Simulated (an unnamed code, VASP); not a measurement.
**AgI in VASP and in the unnamed code**

```
CELL_PARAMETERS angstrom
4.52797 0.00000 0.00000
-2.26398 3.92133 0.00000
0.00000 0.00000 7.41837
ATOMIC_POSITIONS crystal
I 0.33333 0.66667 0.50000
I 0.66667 0.33333 0.00000
Ag 0.33333 0.66667 0.13000
Ag 0.66667 0.33333 0.63000
```

Alike in both runs: task single point; functional r2SCAN; k mesh 7 × 7 × 4; occupations fermi-dirac, width 0.05 eV; no spin polarisation.

|  | VASP | unnamed code |
| --- | --- | --- |
| version | VASP 6.6.1 | unnamed code |
| potentials or method | VASP PAW PBE potentials, release 64 (I, Ag) | unnamed-code PAW |
| plane-wave cutoff (eV) | 550 | 500 |
| valence electrons in the cell | 36 | 72 |

The unnamed code gave:

| Item | Value |
| --- | --- |
| gap on the k mesh at the Fermi level (eV) | 1.88 |
| least direct gap on the mesh (eV) | 1.88 |
| pressure (GPa) | 2.8 |
| traceless stress, the component that is largest in VASP (GPa) | 0.55 |
| rms of the force components (eV/Å) | 0.055 |

Q: Estimate VASP's values.

A: gap on the k mesh at the Fermi level (eV): 1.85; least direct gap on the mesh (eV): 1.85; pressure (GPa): 2.6; traceless stress, the component that is largest in VASP (GPa): 0.54; rms of the force components (eV/Å): 0.053.

VASP's potentials were made for PBE, not for r2SCAN. Atom by atom the forces differ by 0.002 eV/Å (rms over components). The functional is the same, so the differences come from potentials, cutoffs and numerics. VASP's potentials hold 36 valence electrons a cell and the unnamed code's 72, so a difference there can come from the potentials and not from the codes.

Neither program's run includes spin-orbit coupling. Noted on the unnamed code's run: odd divisions of the mesh miss points on the zone boundary, where band edges often lie, so the gap on the mesh can be too wide.

Time and hardware:

- unnamed code: 18 s of wall time on 2 threads of an Intel Xeon at 2.7 GHz, started by `dft run input.yaml --threads 2 --pin off --max-ram 5632MiB --backend cpu --events-out ev --progress --plain --runs-dir out`.

Each run was timed once on a host shared with other jobs, which can slow it. A time includes anything else that the run computed. The unnamed code was a development build.
